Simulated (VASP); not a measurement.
# As (P6/mmm) in VASP: relaxation of cell and atoms with revPBE

Aim: the relaxation of cell and atoms of As with revPBE.

All numbers are computed with VASP 6.6.1; they aren't measurements. Logs are shortened: lines on timing, memory, paths and dates and some standing lists are left out, and cuts for length are marked.

**1. The cell of the first run**

Symmetry: P6/mmm, No. 191, hexagonal system. Conventional cell: a = 4.694 Å, b = 4.694 Å, c = 2.877 Å, α = 90.00°, β = 90.00°, γ = 120.00°. Within 3.8 Å of As (site symmetry 6/mmm) lie 14 As at 2.88 to 3.07 Å. As (site symmetry -6m2) has 11 As at 2.71 to 3.07 Å within 3.6 Å.

This isn't the form of As at room conditions, which is rhombohedral.

**2. Relaxation of cell and atoms, revPBE**

Input file INCAR:

```
PREC = Accurate
ENCUT = 500
EDIFF = 1E-7
ISMEAR = -1
SIGMA = 0.1
LREAL = False
LASPH = True
NELM = 120
ALGO = Normal
ISIF = 3
LWAVE = False
LCHARG = False
GGA = RE
IBRION = 2
NSW = 80
EDIFFG = -0.01
GGA_COMPAT = False
NELMIN = 4
```

Input file KPOINTS:

```
Automatic mesh
0
Gamma
  8 8 11
```

Input file POSCAR:

```
As
1.0
    4.6939060714      0.0000000000      0.0000000000
   -2.3469530357      4.0650419008      0.0000000000
    0.0000000000      0.0000000000      2.8773644218
As
3
Direct
    0.0000000000      0.0000000000      0.0000000000
    0.3333333333      0.6666666667      0.5000000000
    0.6666666667      0.3333333333      0.5000000000
```

Potentials or basis: VASP PAW PBE potentials, release 64 (As).

Command:

```
cat potpaw_PBE.64/As/POTCAR > POTCAR
mpirun -np 1 vasp_std > vasp.out
```

OUTCAR:

```text
PREC = Accurate
   ENCUT = 500
   EDIFF = 1E-7
   ISMEAR = -1
   LREAL = False
   LASPH = True
   NELM = 120
   ISIF = 3
   GGA = RE
   IBRION = 2
   NSW = 80
   EDIFFG = -0.01
   NELMIN = 4

 ion  position               nearest neighbor table
   1  0.000  0.000  0.000-
   2  0.333  0.667  0.500-   3 2.71   3 2.71   3 2.71
   3  0.667  0.333  0.500-   2 2.71   2 2.71   2 2.71

  LATTYP: Found a hexagonal cell.
 ALAT       =     4.6939060714
 C/A-ratio  =     0.6130000000

  Lattice vectors:

 A1 = (   4.6939060714,   0.0000000000,   0.0000000000)
 A2 = (  -2.3469530357,   4.0650419008,   0.0000000000)
 A3 = (   0.0000000000,   0.0000000000,   2.8773644218)

Analysis of symmetry for initial positions (statically):
=====================================================================
 Subroutine PRICEL returns:
 Original cell was already a primitive cell.

 Routine SETGRP: Setting up the symmetry group for a
 hexagonal supercell.

 Subroutine GETGRP returns: Found 24 space group operations
 (whereof 24 operations were pure point group operations)
 out of a pool of 24 trial point group operations.

The static configuration has the point symmetry D_6h.

Analysis of symmetry for dynamics (positions and initial velocities):
=====================================================================
 Subroutine PRICEL returns:
 Original cell was already a primitive cell.

 Routine SETGRP: Setting up the symmetry group for a
 hexagonal supercell.

 Subroutine GETGRP returns: Found 24 space group operations
 (whereof 24 operations were pure point group operations)
 out of a pool of 24 trial point group operations.

The dynamic configuration has the point symmetry D_6h.

 Subroutine INISYM returns: Found 24 space group operations
 (whereof 24 operations are pure point group operations),
 and found     1 'primitive' translations

----------------------------------------------------------------------------------------

                                     Primitive cell

  volume of cell :      54.9028

  direct lattice vectors                    reciprocal lattice vectors
     4.693906071  0.000000000  0.000000000     0.213042184  0.122999962  0.000000000
    -2.346953036  4.065041901  0.000000000     0.000000000  0.245999924  0.000000000
     0.000000000  0.000000000  2.877364422     0.000000000  0.000000000  0.347540267

  length of vectors
     4.693906071  4.693906071  2.877364422     0.245999924  0.245999924  0.347540267

  position of ions in fractional coordinates (direct lattice)
     0.000000000  0.000000000  0.000000000
     0.333333333  0.666666667  0.500000000
     0.666666667  0.333333333  0.500000000

  ion indices of the primitive-cell ions
   primitive index   ion index
                 1           1
                 2           2
                 3           3

----------------------------------------------------------------------------------------

 KPOINTS: Automatic mesh

Automatic generation of k-mesh.
 Grid dimensions read from file:
 generate k-points for:    8    8   11

 Generating k-lattice:

  Cartesian coordinates                     Fractional coordinates (reciprocal lattice)
     0.026630273  0.015374995  0.000000000     0.125000000 -0.000000000  0.000000000
     0.000000000  0.030749991  0.000000000     0.000000000  0.125000000  0.000000000
     0.000000000  0.000000000  0.031594570     0.000000000  0.000000000  0.090909091

  Length of vectors
     0.030749991  0.030749991  0.031594570

  Shift w.r.t. Gamma in fractional coordinates (k-lattice)
     0.000000000  0.000000000  0.000000000

 Subroutine IBZKPT returns following result:
 ===========================================

 Found     60 irreducible k-points:

 Following reciprocal coordinates:
            Coordinates               Weight
  0.000000  0.000000  0.000000      1.000000
  0.125000  0.000000  0.000000      6.000000
  0.250000  0.000000  0.000000      6.000000
  0.375000 -0.000000  0.000000      6.000000
  0.500000  0.000000  0.000000      3.000000
  0.125000  0.125000  0.000000      6.000000
[... 16 lines left out ...]
  0.250000  0.000000  0.181818     12.000000
  0.375000 -0.000000  0.181818     12.000000
 [... further k-points ...]
   k-points           NKPTS =     60   k-points in BZ     NKDIM =     60   number of bands    NBANDS=     11
   number of dos      NEDOS =    301   number of ions     NIONS =      3
   total plane-waves  NPLWV =  31104
   dimension x,y,z NGX =    36 NGY =   36 NGZ =   24
   dimension x,y,z NGXF=    72 NGYF=   72 NGZF=   48
   ions per type =               3
   NGX,Y,Z   is equivalent  to a cutoff of  12.75, 12.75, 13.87 a.u.
   NGXF,Y,Z  is equivalent  to a cutoff of  25.50, 25.50, 27.73 a.u.
 SYSTEM =  unknown system
   PREC   = accura    normal or accurate (medium, high low for compatibility)
   ISTART =      0    job   : 0-new  1-cont  2-samecut
   ICHARG =      2    charge: 1-file 2-atom 10-const
   ISPIN  =      1    spin polarized calculation?
   LNONCOLLINEAR =      F non collinear calculations
   LSORBIT =      F    spin-orbit coupling
   LASPH  =      T    aspherical Exc in radial PAW
   ENCUT  =  500.0 eV  36.75 Ry    6.06 a.u.   8.56  8.56  5.25*2*pi/ulx,y,z
   NELM   =    120;   NELMIN=  4; NELMDL= -5     # of ELM steps
   EDIFF  = 0.1E-06   stopping-criterion for ELM
   LREAL  =      F    real-space projection
   EDIFFG = -.1E-01   stopping-criterion for IOM
   NSW    =     80    number of steps for IOM
   IBRION =      2    ionic relax: 0-MD 1-quasi-New 2-CG
   NFREE  =      1    steps in history (QN), initial steepest desc. (CG)
   ISIF   =      3    stress and relaxation
   ISYM   =      2    0-nonsym 1-usesym 2-fastsym
   POTIM  = 0.5000    time-step for ionic-motion
   TEBEG  =    0.0;   TEEND  =   0.0 temperature during run
   PSTRESS=    0.0 pullay stress
   NELECT =      15.0000    total number of electrons
   NUPDOWN=      -1.0000    fix difference up-down
   EMIN   =  10.00;   EMAX   =-10.00  energy-range for DOS
   EFERMI =   0.00;   METHOD = LEGACY
   ISMEAR =    -1;   SIGMA  =   0.10  broadening in eV -4-tet -1-fermi 0-gaus
   EFERMI_NEDOS =   21; number of points for ismear=-14 and -15
   IALGO  =     38    algorithm
   IMIX   =      4    mixing-type and parameters
     AMIX     =   0.40;   BMIX     =  1.00
     AMIX_MAG =   1.60;   BMIX_MAG =  1.00
  volume/ion in A,a.u.               =      18.30       123.50
  Fermi-wavevector in a.u.,A,eV,Ry     =   1.062284  2.007425 15.353447  1.128447
  Thomas-Fermi vector in A             =   2.197729
   LORBIT       =      0    0 simple, 1 ext, 2 COOP (PROOUT), +10 PAW based schemes
   GGA     = RE    functional components
   LHFCALC =     F    Hartree Fock is set to
   AEXX    =    0.0000 exact exchange contribution
   IVDW    =     0    specifies the selected vdW correction
   LEPSILON=     F    determine dielectric tensor
   LRPA    =     F    only Hartree local field effects (RPA)
 conjugate gradient relaxation of ions
 non-spin polarized calculation
  energy-cutoff  :      500.00
  volume of cell :       54.90
 maximum number of plane-waves:      1420
 NGX is ok and might be reduce to    36

--------------------------------------- Ionic step        1  -------------------------------------------

 number of electron      15.0000004 magnetization

 Free energy of the ion-electron system (eV)
  ---------------------------------------------------
  ext. energy  EPLUGINS =         0.00000000
  ---------------------------------------------------
  free energy    TOTEN  =       -11.60092633 eV

  energy without entropy =      -11.54713869  energy(sigma->0) =      -11.57403251

------------------------ aborting loop because EDIFF is reached ----------------------------------------

  FORCE on cell =-STRESS in cart. coord.  units (eV):
  Direction    XX          YY          ZZ          XY          YZ          ZX
  --------------------------------------------------------------------------------------
  -------------------------------------------------------------------------------------
  Total        2.9183108      2.9183108      0.4076108     -0.0000000      0.0000000      0.0000000
  in kB       85.1623887     85.1623887     11.8949327     -0.0000000      0.0000000      0.0000000
  external PRESSURE =      60.7399034 kB  Pullay stress =       0.0000000 kB

 VOLUME and BASIS-vectors are now :
 -----------------------------------------------------------------------------
  energy-cutoff  :      500.00
  volume of cell :       54.90
      direct lattice vectors                 reciprocal lattice vectors
     4.693906071  0.000000000  0.000000000     0.213042184  0.122999962  0.000000000
    -2.346953036  4.065041901  0.000000000     0.000000000  0.245999924  0.000000000
     0.000000000  0.000000000  2.877364422     0.000000000  0.000000000  0.347540267
[... 112 lines left out ...]
 POSITION                                       TOTAL-FORCE (eV/Angst)
 -----------------------------------------------------------------------------------
      4.87239     -0.00000      0.00000         0.000000     -0.000000      0.000000
     -0.00000      2.81308      1.42631        -0.000000     -0.000000     -0.000000
      2.43620      1.40654      1.42631         0.000000      0.000000      0.000000
 -----------------------------------------------------------------------------------
    total drift:                                0.000000      0.000000     -0.000000

  FREE ENERGIE OF THE ION-ELECTRON SYSTEM (eV)
  ---------------------------------------------------
  free  energy   TOTEN  =       -11.7072933423 eV

  energy  without entropy=      -11.6565114902  energy(sigma->0) =      -11.68190242

--------------------------------------- Ionic step        5  -------------------------------------------

 number of electron      14.9999998 magnetization

 Free energy of the ion-electron system (eV)
  ---------------------------------------------------
  ext. energy  EPLUGINS =         0.00000000
  ---------------------------------------------------
  free energy    TOTEN  =       -11.70766639 eV

  energy without entropy =      -11.65694351  energy(sigma->0) =      -11.68230495

 E-fermi :   6.2044     XC(G=0): -10.6316

 val. band max:        6.1245565048   @ k =   0.3750   0.1250   0.1818
 cond. band min:       6.2224126344   @ k =   0.3750  -0.0000   0.1818
 fundamental gap:      0.0978561295
 Fermi energy:         6.2043572539

 k-point     1 :       0.0000    0.0000    0.0000
  band No.  band energies     occupation
      1      -8.6208      2.00000
      2      -3.4829      2.00000
      3      -3.2979      2.00000
      4       1.7192      2.00000
      5       1.7192      2.00000
      6       2.0113      2.00000
      7       2.0113      2.00000
      8       8.6947      0.00000
      9      11.7134      0.00000
     10      11.7134      0.00000
     11      12.5952      0.00000

 k-point     2 :       0.1250    0.0000    0.0000
  band No.  band energies     occupation
      1      -8.4990      2.00000
      2      -3.7546      2.00000
      3      -3.5660      2.00000
      4       0.9705      2.00000
      5       1.4263      2.00000
      6       2.9938      2.00000
      7       3.3029      2.00000
      8       8.8073      0.00000
      9      10.8229      0.00000
     10      11.4263      0.00000
     11      12.4322      0.00000
[... 295 lines left out ...]
 k-point    24 :       0.3750   -0.0000    0.1818
  band No.  band energies     occupation
      1      -6.9782      2.00000
      2      -5.1798      2.00000
      3      -3.6950      2.00000
      4       0.5210      2.00000
      5       3.6185      2.00000
      6       5.8280      1.95465
      7       6.2224      0.90997
      8       6.4857      0.11321
      9       7.9354      0.00000
     10       8.4058      0.00000
     11       8.7294      0.00000

 [... further k-points ...]

------------------------ aborting loop because EDIFF is reached ----------------------------------------

  FORCE on cell =-STRESS in cart. coord.  units (eV):
  Direction    XX          YY          ZZ          XY          YZ          ZX
  --------------------------------------------------------------------------------------
  -------------------------------------------------------------------------------------
  Total       -0.0246931     -0.0246931     -0.0241763     -0.0000000      0.0000000      0.0000000
  in kB       -0.6758265     -0.6758265     -0.6616838     -0.0000000      0.0000000      0.0000000
  external PRESSURE =      -0.6711123 kB  Pullay stress =       0.0000000 kB

 VOLUME and BASIS-vectors are now :
 -----------------------------------------------------------------------------
  energy-cutoff  :      500.00
  volume of cell :       58.54
      direct lattice vectors                 reciprocal lattice vectors
     4.876090034 -0.000000000  0.000000000     0.205082349  0.118404350 -0.000000000
    -2.438045017  4.222817841 -0.000000000     0.000000000  0.236808699 -0.000000000
    -0.000000000  0.000000000  2.842995263     0.000000000  0.000000000  0.351741705

 POSITION                                       TOTAL-FORCE (eV/Angst)
 -----------------------------------------------------------------------------------
     -0.00000      0.00000      0.00000         0.000000      0.000000     -0.000000
     -0.00000      2.81521      1.42150         0.000000      0.000000     -0.000000
      2.43805      1.40761      1.42150        -0.000000     -0.000000      0.000000
 -----------------------------------------------------------------------------------
    total drift:                               -0.000000      0.000000     -0.000000

  FREE ENERGIE OF THE ION-ELECTRON SYSTEM (eV)
  ---------------------------------------------------
  free  energy   TOTEN  =       -11.7076663905 eV

  energy  without entropy=      -11.6569435125  energy(sigma->0) =      -11.68230495

 reached required accuracy - stopping structural energy minimisation
```

It took 1.8 min on 1 thread of Intel Xeon 8481C, shared host; peak memory 0.19 GiB.

What came out:

- Free energy: -11.7077 eV
- Relaxed volume: 19.51 Å³/atom
- Relaxed cell: a = 4.876 Å, b = 4.876 Å, c = 2.843 Å, α = 90.00°, β = 90.00°, γ = 120.00°
- Space group after relaxing (to 0.1 Å): P6/mmm (No. 191)
- Energy gained by relaxing: 35.6 meV/atom
- Ionic steps: 5
- Pressure after relaxing: -0.1 GPa
- Band gap on the k mesh: zero (an odd number of electrons rules out a gap without spin polarisation)

The path:
```
step  energy change (eV)  largest force (eV/Å)  pressure (GPa)  volume (Å³)
   1              0.0000                0.0000            6.07        54.90
   2             -0.0883                0.0000           -2.48        60.57
   3             -0.0986                0.0000           -0.68        59.08
   4             -0.1064                0.0000           -0.20        58.65
   5             -0.1067                0.0000           -0.07        58.54
```

Final structure:
```
As
1.0
     4.87609    0.00000    0.00000
    -2.43805    4.22282    0.00000
     0.00000    0.00000    2.84300
As
3
Cartesian
  0.0000 0.0000 0.0000
  0.0000 2.8152 1.4215
  2.4380 1.4076 1.4215
```

Levels at points of the mesh, in eV from the Fermi level:
| k point | band 5 | band 6 | band 7 | band 8 | band 9 | band 10 |
| --- | --- | --- | --- | --- | --- | --- |
| (0.00, 0.00, 0.00) | -4.49 | -4.19 | -4.19 | 2.49 | 5.51 | 5.51 |
| (0.50, 0.00, 0.00) | -1.32 | -1.08 | 1.06 | 1.50 | 2.30 | 4.15 |

Caveat: the PAW data sets were made with another functional, which shifts forces and pressure a little; an odd number of electrons without spin polarisation forces a metal; a magnetic or distorted state may lie lower.

The gap in the log of VASP goes by the Fermi energy; the results here count the filled bands.